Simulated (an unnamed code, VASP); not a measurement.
One calculation of Ca3Si, two programs

File INCAR:

```
SYSTEM = Ca3Si
PREC     = Accurate       ! precision mode
ENCUT    = 600            ! plane-wave cutoff, eV
EDIFF    = 1E-6           ! SCF threshold, eV
ISMEAR   = 0              ! smearing method
SIGMA    = 0.1            ! smearing width, eV
LREAL    = .FALSE.        ! projectors in reciprocal space
LASPH    = .TRUE.         ! aspherical terms in the spheres
NELM     = 100            ! most SCF steps
ALGO     = Fast           ! electronic algorithm
ISIF     = 3              ! what is computed and relaxed
LWAVE    = .FALSE.        ! write WAVECAR
LCHARG   = .FALSE.        ! write CHGCAR
GGA      = PE             ! functional
IBRION   = 2              ! ionic algorithm
NSW      = 100            ! ionic steps
EDIFFG   = -0.01          ! ionic threshold
```

File KPOINTS:

```
Automatic mesh
0
G
  10 10 10
  0 0 0
```

File POSCAR:

```
Ca3Si
1.0
    4.8233042210      0.0000000000      0.0000000000
    0.0000000000      4.8233042210      0.0000000000
    0.0000000000      0.0000000000      4.8233042210
Ca Si
3 1
Direct
    0.0000000000      0.5000000000      0.5000000000
    0.5000000000      0.0000000000      0.5000000000
    0.5000000000      0.5000000000      0.0000000000
    0.0000000000      0.0000000000      0.0000000000
```

Input for the unnamed code:

```yaml
crystal:
  lattice:
    - [4.823304221, 0.0, 0.0]
    - [0.0, 4.823304221, 0.0]
    - [0.0, 0.0, 4.823304221]
  atoms:
    - { symbol: Ca, position: [0.0, 0.5, 0.5] }
    - { symbol: Ca, position: [0.5, 0.0, 0.5] }
    - { symbol: Ca, position: [0.5, 0.5, 0.0] }
    - { symbol: Si, position: [0.0, 0.0, 0.0] }
basis:
  ecutwfc: 420
kpoints:
  mp_grid: { grid: [10, 10, 10] }
hamiltonian:
  xc: pbe
scf:
  occupations: { method: gaussian, width: 0.1 }
output:
  forces: true
  stress: true
  eigenvalues: true
relax:
  adjacent_minimum: "off"
  f_tol: 0.01
  max_steps: 80
  cell: { stress_tol: 0.05 }
```

Alike in both runs: task relaxation of cell and atoms; functional PBE; k mesh 10 × 10 × 10; occupations gaussian, width 0.1 eV; no spin polarisation.

|  | VASP | unnamed code |
| --- | --- | --- |
| version | VASP 6.6.1 | unnamed code |
| potentials or method | VASP PAW PBE potentials, release 64 (Ca_sv, Si) | scalar-relativistic, plane waves, PAW |
| plane-wave cutoff (eV) | 600 | 420 |
| valence electrons in the cell | 34 | 34 |

|  | VASP | unnamed code | unnamed code less VASP |
| --- | --- | --- | --- |
| gap on the k mesh at the Fermi level, each at its own relaxed structure (eV) | none | none | - |
| relaxed volume (Å³/atom) | 28.25 | 28.20 | -0.049 |
| relaxed length of the cell vector where the two differ most in proportion (Å) | 4.834 | 4.832 | -0.0028 |

A gap of «none» marks a metal or a gap that the smearing closes.

Cost of the runs:

- unnamed code: 14 s of wall time on 1 thread of an Intel Xeon 6975P-C (Granite Rapids), started by `dft run input.yaml --threads 1 --pin off --max-ram 2560MiB --backend cpu --events-out ev --progress --plain --runs-dir out`.

Each time is that of a single run on a host shared with other jobs, which can slow it. The unnamed code's time covers its whole relaxation, of 3 steps. The unnamed code was a development build. These times show the scale of the cost.
